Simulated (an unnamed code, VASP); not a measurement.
**One calculation of Ru, two programs**

```
CELL_PARAMETERS angstrom
2.72003 0.00000 0.00000
-1.36001 2.35561 0.00000
0.00000 0.00000 4.29677
ATOMIC_POSITIONS crystal
Ru 0.33333 0.66667 0.27909
Ru 0.66667 0.33333 0.72091
```

Change from the starting cell: mode 6 (250.8 1/cm) frozen in, largest displacement +0.125 Å.

Alike in both runs: task single point; functional PBE; k mesh 24 × 24 × 14; occupations gaussian, width 0.15 eV; no spin polarisation.

|  | VASP | unnamed code |
| --- | --- | --- |
| version | VASP 6.6.1 | unnamed code |
| potentials or method | VASP PAW PBE potentials, release 64 (Ru_pv) | scalar-relativistic, plane waves, PAW |
| plane-wave cutoff (eV) | 520 | 420 |
| valence electrons in the cell | 28 | 32 |

|  | VASP | unnamed code | unnamed code less VASP |
| --- | --- | --- | --- |
| gap on the k mesh at the Fermi level (eV) | none | none | - |
| pressure (GPa) | 11.4 | 11.2 | -0.19 |
| traceless stress, the component that is largest in VASP (GPa) | 10.09 | 9.92 | -0.175 |
| rms of the force components (eV/Å) | 2.026 | 1.995 | -0.0309 |

Atom by atom the forces differ by 0.031 eV/Å (rms over components). A gap of «none» marks a metal or a gap that the smearing closes. VASP's potentials hold 28 valence electrons a cell and the unnamed code's 32, so a difference there can come from the potentials and not from the codes.

Run times:

|  | VASP | unnamed code |
| --- | --- | --- |
| wall time | not given | 8.2 s |
| run on | 1 core | 2 threads |
| processor | virtual AMD Turin | virtual AMD Turin (Zen 5) |
| launch command | `mpirun -np 1 vasp_std > vasp.out` | `dft run input.yaml --threads 2 --pin off --max-ram 5120MiB --backend cpu --events-out ev --progress --plain --runs-dir out` |

Each time is that of a single run on a shared host, so it is rough. A run may also have computed things that aren't shown. The unnamed code was a development build. These times show the scale of the cost.
